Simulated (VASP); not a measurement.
# MnO2 (Pnnm) in VASP: single point with PBE

Aim: the single point of MnO2 with PBE.

Everything below comes from runs of VASP 6.6.1. Logs are shortened: lines on timing, memory, paths and dates and some standing lists are left out, and cuts for length are marked.

## Step 1: The cell of the first run

It takes space group Pnnm (No. 58, orthorhombic). The conventional cell has a = 4.367 Å, b = 4.519 Å, c = 2.874 Å, α = 90.00°, β = 90.00°, γ = 90.00°. Within 2.5 Å of Mn (site symmetry 2/m) lie 6 O at 1.89 to 1.93 Å. O (site symmetry m) has 3 Mn at 1.89 to 1.93 Å and 1 O at 2.46 Å within 2.5 Å.

## Step 2: Single point, PBE, collinear spin, ferromagnetic start

The input, INCAR:

```
  PREC = Accurate
  ENCUT = 700
  EDIFF = 1E-6
  ISMEAR = 0
  SIGMA = 0.1
  LREAL = False
  LASPH = True
  NELM = 200
  ALGO = Normal
  ISIF = 2
  LWAVE = False
  LCHARG = False
  ISPIN = 2
  MAGMOM = 2.73 2.73 0 0 0 0
  LORBIT = 11
  LMAXMIX = 4
  GGA = PE
  NBANDS = 40
  GGA_COMPAT = False
```

The input, KPOINTS:

```
regular mesh
0
Gamma
  4 4 6
```

The input, POSCAR:

```
MnO2
1.0
    4.3674153496      0.0000000000      0.0000000000
    0.0000000000      4.5186876760      0.0000000000
    0.0000000000      0.0000000000      2.8744122582
Mn O
2 4
Direct
    0.5000000000      0.5000000000      0.5000000000
    0.0000000000      0.0000000000      0.0000000000
    0.2162723340      0.8260472404      0.5000000000
    0.7162723340      0.6739527596      0.0000000000
    0.7837276660      0.1739527596      0.5000000000
    0.2837276660      0.3260472404      0.0000000000
```

Potentials or basis: VASP PAW PBE potentials, release 64 (Mn_sv, O).

Run with:

```
> cat potpaw_PBE.64/Mn_sv/POTCAR potpaw_PBE.64/O/POTCAR > POTCAR
> mpirun -np 1 vasp_std > vasp.out
```

OUTCAR:

```text
PREC = Accurate
   ENCUT = 700
   EDIFF = 1E-6
   ISMEAR = 0
   LREAL = False
   LASPH = True
   NELM = 200
   ISIF = 2
   ISPIN = 2
   LORBIT = 11
   GGA = PE

 ion  position               nearest neighbor table
   1  0.500  0.500  0.500-   4 1.89   6 1.89   4 1.89   6 1.89   5 1.93   3 1.93
   2  0.000  0.000  0.000-   3 1.89   5 1.89   3 1.89   5 1.89   4 1.93   6 1.93
   3  0.216  0.826  0.500-   2 1.89   2 1.89   1 1.93
   4  0.716  0.674  0.000-   1 1.89   1 1.89   2 1.93
   5  0.784  0.174  0.500-   2 1.89   2 1.89   1 1.93
   6  0.284  0.326  0.000-   1 1.89   1 1.89   2 1.93

  LATTYP: Found a simple orthorhombic cell.
 ALAT       =     2.8744122582
 B/A-ratio  =     1.5194116074
 C/A-ratio  =     1.5720388275

  Lattice vectors:

 A1 = (   0.0000000000,   0.0000000000,   2.8744122582)
 A2 = (   4.3674153496,   0.0000000000,   0.0000000000)
 A3 = (   0.0000000000,   4.5186876760,   0.0000000000)

Analysis of symmetry for initial positions (statically):
=====================================================================
 Subroutine PRICEL returns:
 Original cell was already a primitive cell.

 Routine SETGRP: Setting up the symmetry group for a
 simple orthorhombic supercell.

 Subroutine GETGRP returns: Found  8 space group operations
 (whereof  4 operations were pure point group operations)
 out of a pool of  8 trial point group operations.

The static configuration has the point symmetry C_2h.
 The point group associated with its full space group is D_2h.

Analysis of symmetry for dynamics (positions and initial velocities):
=====================================================================
 Subroutine PRICEL returns:
 Original cell was already a primitive cell.

 Routine SETGRP: Setting up the symmetry group for a
 simple orthorhombic supercell.

 Subroutine GETGRP returns: Found  8 space group operations
 (whereof  4 operations were pure point group operations)
 out of a pool of  8 trial point group operations.

The dynamic configuration has the point symmetry C_2h.
 The point group associated with its full space group is D_2h.

Analysis of structural, dynamic, and magnetic symmetry:
=====================================================================
 Subroutine PRICEL returns:
 Original cell was already a primitive cell.

 Routine SETGRP: Setting up the symmetry group for a
 simple orthorhombic supercell.

 Subroutine GETGRP returns: Found  8 space group operations
 (whereof  4 operations were pure point group operations)
 out of a pool of  8 trial point group operations.

The overall configuration has the point symmetry C_2h.
 The point group associated with its full space group is D_2h.

 Subroutine INISYM returns: Found  8 space group operations
 (whereof  4 operations are pure point group operations),
 and found     1 'primitive' translations

----------------------------------------------------------------------------------------

                                     Primitive cell

  volume of cell :      56.7265

  direct lattice vectors                    reciprocal lattice vectors
     4.367415350  0.000000000  0.000000000     0.228968376  0.000000000  0.000000000
     0.000000000  4.518687676  0.000000000     0.000000000  0.221303191  0.000000000
     0.000000000  0.000000000  2.874412258     0.000000000  0.000000000  0.347897208

  length of vectors
     4.367415350  4.518687676  2.874412258     0.228968376  0.221303191  0.347897208

  position of ions in fractional coordinates (direct lattice)
     0.500000000  0.500000000  0.500000000
     0.000000000  0.000000000  0.000000000
     0.216272334  0.826047240  0.500000000
     0.716272334  0.673952760  0.000000000
     0.783727666  0.173952760  0.500000000
     0.283727666  0.326047240  0.000000000

  ion indices of the primitive-cell ions
   primitive index   ion index
                 1           1
                 2           2
                 3           3
                 4           4
                 5           5
                 6           6

----------------------------------------------------------------------------------------
[... 50 lines left out ...]
  0.500000  0.250000  0.333333      4.000000
 [... further k-points ...]
   k-points           NKPTS =     36   k-points in BZ     NKDIM =     36   number of bands    NBANDS=     40
   number of dos      NEDOS =    301   number of ions     NIONS =      6
   total plane-waves  NPLWV =  44800
   dimension x,y,z NGX =    40 NGY =   40 NGZ =   28
   dimension x,y,z NGXF=    80 NGYF=   80 NGZF=   56
   ions per type =               2   4
   NGX,Y,Z   is equivalent  to a cutoff of  15.23, 14.72, 16.19 a.u.
   NGXF,Y,Z  is equivalent  to a cutoff of  30.45, 29.43, 32.39 a.u.
 SYSTEM =  unknown system
   PREC   = accura    normal or accurate (medium, high low for compatibility)
   ISTART =      0    job   : 0-new  1-cont  2-samecut
   ICHARG =      2    charge: 1-file 2-atom 10-const
   ISPIN  =      2    spin polarized calculation?
   LNONCOLLINEAR =      F non collinear calculations
   LSORBIT =      F    spin-orbit coupling
   LASPH  =      T    aspherical Exc in radial PAW
   ENCUT  =  700.0 eV  51.45 Ry    7.17 a.u.   9.42  9.75  6.20*2*pi/ulx,y,z
   NELM   =    200;   NELMIN=  2; NELMDL= -5     # of ELM steps
   EDIFF  = 0.1E-05   stopping-criterion for ELM
   LREAL  =      F    real-space projection
   EDIFFG = 0.1E-04   stopping-criterion for IOM
   NSW    =      0    number of steps for IOM
   IBRION =     -1    ionic relax: 0-MD 1-quasi-New 2-CG
   NFREE  =      0    steps in history (QN), initial steepest desc. (CG)
   ISIF   =      2    stress and relaxation
   ISYM   =      2    0-nonsym 1-usesym 2-fastsym
   POTIM  = 0.5000    time-step for ionic-motion
   TEBEG  =    0.0;   TEEND  =   0.0 temperature during run
   PSTRESS=    0.0 pullay stress
   NELECT =      54.0000    total number of electrons
   NUPDOWN=      -1.0000    fix difference up-down
   EMIN   =  10.00;   EMAX   =-10.00  energy-range for DOS
   EFERMI =   0.00;   METHOD = LEGACY
   ISMEAR =     0;   SIGMA  =   0.10  broadening in eV -4-tet -1-fermi 0-gaus
   EFERMI_NEDOS =   21; number of points for ismear=-14 and -15
   IALGO  =     38    algorithm
   IMIX   =      4    mixing-type and parameters
     AMIX     =   0.40;   BMIX     =  1.00
     AMIX_MAG =   1.60;   BMIX_MAG =  1.00
  volume/ion in A,a.u.               =       9.45        63.80
  Fermi-wavevector in a.u.,A,eV,Ry     =   1.610438  3.043287 35.286872  2.593512
  Thomas-Fermi vector in A             =   2.705989
   LORBIT       =     11    0 simple, 1 ext, 2 COOP (PROOUT), +10 PAW based schemes
   GGA     = PE    functional components
   LHFCALC =     F    Hartree Fock is set to
   AEXX    =    0.0000 exact exchange contribution
   IVDW    =     0    specifies the selected vdW correction
   LEPSILON=     F    determine dielectric tensor
   LRPA    =     F    only Hartree local field effects (RPA)
 spin polarized calculation
 Gauss-broadening in eV      SIGMA  =   0.10
  energy-cutoff  :      700.00
  volume of cell :       56.73
 maximum number of plane-waves:      2404
 NGX is ok and might be reduce to    40

 number of electron      54.0000000 magnetization       5.9998129

 Free energy of the ion-electron system (eV)
  ---------------------------------------------------
  ext. energy  EPLUGINS =         0.00000000
  ---------------------------------------------------
  free energy    TOTEN  =       -48.17836263 eV

  energy without entropy =      -48.17762094  energy(sigma->0) =      -48.17799178

 E-fermi :   6.5285     XC(G=0): -11.9509

 val. band max:        6.4363952841   @ k =   0.5000   0.5000   0.0000
 cond. band min:       6.5647258181   @ k =   0.0000   0.0000   0.0000
 fundamental gap:      0.1283305340
 Fermi energy:         6.5284979187

 spin component 1

 k-point     1 :       0.0000    0.0000    0.0000
  band No.  band energies     occupation
      1     -75.4582      1.00000
      2     -75.4558      1.00000
      3     -44.1777      1.00000
      4     -44.1711      1.00000
      5     -44.1328      1.00000
      6     -44.1231      1.00000
[... 997 lines left out ...]
     38      20.1337      0.00000
     39      21.2848      0.00000

 [... further k-points ...]

 spin component 2

 k-point     1 :       0.0000    0.0000    0.0000
  band No.  band energies     occupation
      1     -72.3547      1.00000
      2     -72.3518      1.00000
      3     -41.1572      1.00000
      4     -41.1489      1.00000
      5     -41.1108      1.00000
      6     -41.0945      1.00000
[... 997 lines left out ...]
     38      20.7527      0.00000
     39      21.7683      0.00000

 [... further k-points ...]

 [bands above 39 left out]

------------------------ aborting loop because EDIFF is reached ----------------------------------------

  FORCE on cell =-STRESS in cart. coord.  units (eV):
  Direction    XX          YY          ZZ          XY          YZ          ZX
  --------------------------------------------------------------------------------------
  -------------------------------------------------------------------------------------
  Total       -0.3191855     -0.3253638     -0.3116627      0.0000000      0.0000000      0.0000000
  in kB       -9.0150444     -9.1895423     -8.8025698      0.0000000      0.0000000      0.0000000
  external PRESSURE =      -9.0023855 kB  Pullay stress =       0.0000000 kB

 VOLUME and BASIS-vectors are now :
 -----------------------------------------------------------------------------
  energy-cutoff  :      700.00
  volume of cell :       56.73
      direct lattice vectors                 reciprocal lattice vectors
     4.367415350  0.000000000  0.000000000     0.228968376  0.000000000  0.000000000
     0.000000000  4.518687676  0.000000000     0.000000000  0.221303191  0.000000000
     0.000000000  0.000000000  2.874412258     0.000000000  0.000000000  0.347897208

 POSITION                                       TOTAL-FORCE (eV/Angst)
 -----------------------------------------------------------------------------------
      2.18371      2.25934      1.43721         0.000000      0.000000      0.000000
      0.00000      0.00000      0.00000         0.000000      0.000000      0.000000
      0.94455      3.73265      1.43721        -0.004073     -0.004994      0.000000
      3.12826      3.04538      0.00000        -0.004073      0.004994      0.000000
      3.42286      0.78604      1.43721         0.004073      0.004994     -0.000000
      1.23916      1.47331      0.00000         0.004073     -0.004994     -0.000000
 -----------------------------------------------------------------------------------
    total drift:                                0.000000      0.000000     -0.000000

  FREE ENERGIE OF THE ION-ELECTRON SYSTEM (eV)
  ---------------------------------------------------
  free  energy   TOTEN  =       -48.1783626273 eV

  energy  without entropy=      -48.1776209427  energy(sigma->0) =      -48.17799178

 total charge

# of ion       s       p       d       tot
------------------------------------------
    1        2.197   6.105   4.416  12.719
    2        2.197   6.105   4.416  12.719
    3        1.565   3.456   0.000   5.021
    4        1.565   3.456   0.000   5.021
    5        1.565   3.456   0.000   5.021
    6        1.565   3.456   0.000   5.021
--------------------------------------------------
tot         10.656  26.034   8.832  45.522

 magnetization (x)

# of ion       s       p       d       tot
------------------------------------------
    1        0.016   0.014   2.606   2.635
    2        0.016   0.014   2.606   2.635
    3        0.002   0.079   0.000   0.081
    4        0.002   0.079   0.000   0.081
    5        0.002   0.079   0.000   0.081
    6        0.002   0.079   0.000   0.081
--------------------------------------------------
tot          0.038   0.343   5.212   5.593
```

It took 2.2 min on 1 thread of Intel Xeon 6975P-C (Granite Rapids), shared host; peak memory 0.34 GiB.

Results:

* Free energy: -48.1784 eV
* Pressure: -0.9 GPa
* Largest force: 0.006 eV/Å
* Band gap on the k mesh: 0.13 eV (least direct gap 0.29 eV)
* Net moment: 6.00 μB per cell
* Site moments: Mn +2.63; O +0.08 μB
* Valence electrons inside the program's atomic spheres: Mn 12.72; O 5.02

Forces on the atoms (eV/Å):
```
Mn   0.000  0.000  0.000
Mn   0.000  0.000  0.000
O   -0.004 -0.005  0.000
O   -0.004  0.005  0.000
O    0.004  0.005  0.000
O    0.004 -0.005  0.000
```

Caveat: the run started ferromagnetic, and an antiferromagnetic order may lie lower in energy.
